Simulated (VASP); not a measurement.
A run of VASP 6.6.1 is set up as follows.

Contents of INCAR:

```
SYSTEM = MoSeS
PREC     = Accurate       ! precision mode
ENCUT    = 400            ! plane-wave cutoff, eV
EDIFF    = 1E-6           ! SCF threshold, eV
ISMEAR   = 0              ! smearing method
SIGMA    = 0.04           ! smearing width, eV
LREAL    = .FALSE.        ! projectors in reciprocal space
LASPH    = .TRUE.         ! aspherical terms in the spheres
NELM     = 120            ! most SCF steps
ALGO     = Normal         ! electronic algorithm
ISIF     = 2              ! what is computed and relaxed
LWAVE    = .FALSE.        ! write WAVECAR
LCHARG   = .TRUE.         ! write CHGCAR
LDIPOL   = .TRUE.       
IDIPOL   = 3            
DIPOL    = 0.5 0.5 0.618
GGA      = PS             ! functional
IVDW     = 12             ! dispersion correction
LELF     = .TRUE.         ! ELF
LVHAR    = .TRUE.       
LVACPOTAV= .TRUE.       
NBANDS   = 20             ! bands
GGA_COMPAT= .FALSE.      
NELMDL   = -8
```

KPOINTS

```
Automatic mesh
0
G
  12 12 1
  0 0 0
```

POSCAR

```
MoSeS
1.0
    3.1462502087      0.0000000000      0.0000000000
   -1.5731251043      2.7247326074      0.0000000000
    0.0000000000      0.0000000000     24.5200000000
S Mo Se
1 1 1
Direct
    0.0000000000      0.0000000000      0.5524514137
    0.3333333333      0.6666666667      0.6150512650
    0.0000000000      0.0000000000      0.6850293246
```

Potentials or basis: VASP PAW PBE potentials, release 64 (S, Mo_sv, Se).

The run is started by

```bash
$ cat potpaw_PBE.64/S/POTCAR potpaw_PBE.64/Mo_sv/POTCAR potpaw_PBE.64/Se/POTCAR > POTCAR
$ mpirun -np 1 vasp_std > vasp.out
```

Q: Estimate the band gap on the k mesh.

A: 1.68 eV, indirect (least direct gap 1.91 eV).

Q: Predict the dispersion energy per atom.

A: -0.275 eV.

Forces on the atoms (eV/Å):
```
S    0.000  0.000 -0.123
Mo   0.000  0.000  0.065
Se   0.000  0.000  0.058
```

Caveat: the PAW data sets were made with another functional, which shifts forces and pressure a little.

Time and hardware: the PBEsol+D3(BJ) single point behind this (3 atoms in its input) took 93 s of wall time on one MPI rank of Intel Xeon Platinum 8375C (Ice Lake). The host was shared with other jobs, which can slow a run.
